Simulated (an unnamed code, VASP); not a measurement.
## Ni: VASP beside the unnamed code

```
CELL_PARAMETERS angstrom
0.00000 1.59305 1.59305
1.59305 0.00000 1.59305
1.59305 1.59305 0.00000
ATOMIC_POSITIONS crystal
Ni 0.00000 0.00000 0.00000
```

Change from the starting cell: strain -0.080 along x and y, -0.080 along z, atoms carried along.

Alike in both runs: task single point; functional PBEsol; k mesh 30 × 30 × 30; occupations gaussian, width 0.15 eV; collinear spin.

```csv
,VASP,unnamed code
version,VASP 6.6.1,unnamed code
potentials or method,"VASP PAW PBE potentials, release 64 (Ni)","scalar-relativistic, plane waves, PAW"
plane-wave cutoff (eV),600,420
valence electrons in the cell,10,18
```

```tsv
	VASP	unnamed code	unnamed code less VASP
gap on the k mesh at the Fermi level (eV)	none	none	-
pressure (GPa)	103.9	105.1	+1.20
net moment per atom (μB)	0.54	0.55	+0.009
size of the moment on the site where the two differ most (μB)	0.52	0.57	+0.047
```

VASP's potentials were made for PBE, not for PBEsol. Site moments also hang on the region over which each program counts them. A gap of «none» marks a metal or a gap that the smearing closes. Both programs put the cell under a high pressure, so it lies far from rest at this level. With one functional, cell and mesh, what is left measures potentials, basis and numerics. VASP's potentials hold 10 valence electrons a cell and the unnamed code's 18, so a difference there can come from the potentials and not from the codes.

Noted on VASP's run: the cell as given lies far from equilibrium.

Cost of the runs:

- unnamed code: 4.4 s of wall time on 2 threads of an AMD EPYC 9R45 (Zen 5), started by `dft run input.yaml --threads 2 --pin off --max-ram 5120MiB --backend cpu --events-out ev --progress --plain --runs-dir out`.

Each time is that of a single run on a host shared with other jobs, which can slow it. A time includes anything else that the run computed. The unnamed code was a development build.
